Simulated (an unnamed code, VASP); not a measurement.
## SnO in VASP and in the unnamed code

The input INCAR:

```
  PREC = Accurate
  ENCUT = 520
  EDIFF = 1E-6
  ISMEAR = 0
  SIGMA = 0.05
  LREAL = F
  LASPH = T
  NELM = 80
  ALGO = Normal
  ISIF = 2
  LWAVE = F
  LCHARG = F
  LDIPOL = T
  IDIPOL = 3
  DIPOL = 0.5 0.5 0.404
  GGA = PE
  IVDW = 12
  NBANDS = 50
```

File KPOINTS:

```
regular mesh
0
Gamma
  7 7 1
```

The input POSCAR:

```
SnO
1.0
    3.8205591572     -0.0000144285      0.0000000000
    0.0000145032      3.8205591572      0.0000000000
    0.0000000000      0.0000000000     22.2281056610
Sn O
4 4
Direct
    0.7499972356      0.2500027644      0.2024464014
    0.2499972356      0.7500027644      0.3088006209
    0.2499972356      1.2500027644      0.5000000000
    0.7499972356      0.7500027644      0.6063542196
    0.2499972356      0.2500027644      0.2556235111
    0.7499972356      0.7500027644      0.2556235111
    0.7499972356      1.2500027644      0.5531771098
    0.2499972356      0.7500027644      0.5531771098
```

Input for the unnamed code:

```yaml
crystal:
  lattice:
    - [3.8205591572, -1.44285e-05, 0.0]
    - [1.45032e-05, 3.8205591572, 0.0]
    - [0.0, 0.0, 22.228105661]
  atoms:
    - { symbol: Sn, position: [0.7499972356, 0.2500027644, 0.2024464014] }
    - { symbol: O, position: [0.2499972356, 0.2500027644, 0.2556235111] }
    - { symbol: O, position: [0.7499972356, 0.7500027644, 0.2556235111] }
    - { symbol: Sn, position: [0.2499972356, 0.7500027644, 0.3088006209] }
    - { symbol: Sn, position: [0.2499972356, 1.2500027644, 0.5] }
    - { symbol: O, position: [0.7499972356, 1.2500027644, 0.5531771098] }
    - { symbol: O, position: [0.2499972356, 0.7500027644, 0.5531771098] }
    - { symbol: Sn, position: [0.7499972356, 0.7500027644, 0.6063542196] }
basis:
  ecutwfc: 420
kpoints:
  mp_grid: { grid: [7, 7, 1] }
hamiltonian:
  xc: pbe
  dispersion: d3bj
scf:
  occupations: { method: gaussian, width: 0.05 }
output:
  forces: true
  eigenvalues: true
efield:
  axis: 3
  dipole_correction: true
  ramp_width: 0.04
```

Alike in both runs: task single point; functional PBE; dispersion D3(BJ); k mesh 7 × 7 × 1; occupations gaussian, width 0.05 eV; no spin polarisation.

|  | VASP | unnamed code |
| --- | --- | --- |
| version | VASP 6.6.1 | unnamed code |
| potentials or method | VASP PAW PBE potentials, release 64 (Sn_d, O) | scalar-relativistic, plane waves, PAW |
| plane-wave cutoff (eV) | 520 | 420 |
| valence electrons in the cell | 80 | 80 |

|  | VASP | unnamed code | unnamed code less VASP |
| --- | --- | --- | --- |
| gap on the k mesh at the Fermi level (eV) | 2.51 | 2.52 | +0.007 |
| least direct gap on the mesh (eV) | 2.58 | 2.62 | +0.039 |
| rms of the force components (eV/Å) | 0.043 | 0.014 | -0.0288 |

The unnamed code's warnings: structure snapped to symmetry.

Cost of the runs:

- unnamed code: 26 s of wall time on 1 thread of an AMD EPYC 7R43 (Zen 3), started by `dft run input.yaml --threads 1 --pin off --max-ram 3072MiB --backend cpu --events-out ev --progress --plain --runs-dir out`.

Each time is that of a single run on a host shared with other jobs, which can slow it. A run may also have computed things that aren't shown. The unnamed code was a development build.
